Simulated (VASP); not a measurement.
Here is a VASP 6.6.1 calculation.

File POSCAR:

```
TiOs
1.0
    6.1600000000      0.0000000000      0.0000000000
    0.0000000000      3.0800000000      0.0000000000
    0.0000000000      0.0000000000      3.0800000000
Ti Os
2 2
Direct
    0.2422790584      0.4994012987      0.4985035714
    0.7442375000      0.4769139610      0.5168571429
    0.0040204545     -0.0000431818     -0.0007542208
    0.4993724026      0.0060029221     -0.0031107143
```

INCAR.step1

```
PREC = Accurate
ENCUT = 520
ISMEAR = -1
SIGMA = 0.08
LREAL = F
LASPH = T
NELM = 100
NBANDS = 28
GGA = PE
ALGO = Normal
EDIFF = 1E-4
LWAVE = T
LCHARG = F
```

The input INCAR.step2:

```
PREC = Accurate
ENCUT = 520
EDIFF = 1E-7
ISMEAR = -1
SIGMA = 0.08
LREAL = F
LASPH = T
NELM = 100
ALGO = Normal
ISIF = 2
LWAVE = F
LCHARG = F
METAGGA = R2SCAN
LMIXTAU = T
NBANDS = 28
ISTART = 1
```

The input KPOINTS:

```
regular mesh
0
Gamma
  3 6 6
```

Potentials or basis: VASP PAW PBE potentials, release 64 (Ti_sv, Os).

Run with:

```bash
$ cat potpaw_PBE.64/Ti_sv/POTCAR potpaw_PBE.64/Os/POTCAR > POTCAR
$ cp INCAR.step1 INCAR
$ mpirun -np 1 vasp_std > vasp.out
$ cp INCAR.step2 INCAR
$ mpirun -np 1 vasp_std > vasp.out
```

Task: Estimate the pressure.

Result: 1.7 GPa.

Task: Estimate the largest force.

Result: 0.787 eV/Å.

Stress tensor (GPa, compression positive):
```
 1.70  0.16 -0.11
 0.16  1.65 -0.22
-0.11 -0.22  1.75
```

Caveat: the PAW data sets were made with another functional, which shifts forces and pressure a little.

Run time: the r2SCAN single point behind this (4 atoms in its input) took 2.2 min on one MPI rank of Intel Xeon 6975P-C (Granite Rapids). The host was shared with other jobs.
